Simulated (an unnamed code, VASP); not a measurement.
# Li2Se in VASP and in the unnamed code

```
Se Li
1.0
     0.00000    3.04201    3.04201
     3.04201    0.00000    3.04201
     3.04201    3.04201    0.00000
Se Li
1 2
Direct
  0.00000 0.00000 0.00000
  0.75000 0.75000 0.75000
  0.25000 0.25000 0.25000
```

Alike in both runs: task single point; functional PBEsol; k mesh 8 × 8 × 8; occupations fermi-dirac, width 0.05 eV; no spin polarisation.

```csv
,VASP,unnamed code
version,VASP 6.6.1,unnamed code
potentials or method,"VASP PAW PBE potentials, release 64 (Se, Li_sv)",unnamed-code PAW
plane-wave cutoff (eV),750,420
valence electrons in the cell,12,22
```

VASP gave:

* gap on the k mesh at the Fermi level (eV): 2.86
* least direct gap on the mesh (eV): 3.08
* pressure (GPa): -2.1

Question: Estimate the unnamed code's values.

Answer: gap on the k mesh at the Fermi level (eV): 2.87; least direct gap on the mesh (eV): 3.08; pressure (GPa): -2.1.

VASP's potentials were made for PBE, not for PBEsol. VASP's potentials hold 12 valence electrons a cell and the unnamed code's 22, so a difference there can come from the potentials and not from the codes.

Run times:

- unnamed code: 1.1 s of wall time on 1 thread of an Intel Xeon at 2.3 GHz, started by `dft run input.yaml --threads 1 --pin off --max-ram 3584MiB --backend cpu --events-out ev --progress --plain --runs-dir out`.

Each time is that of a single run on a host shared with other jobs, which can slow it. A run may also have computed things that aren't shown. The unnamed code was a development build. These times show the scale of the cost.
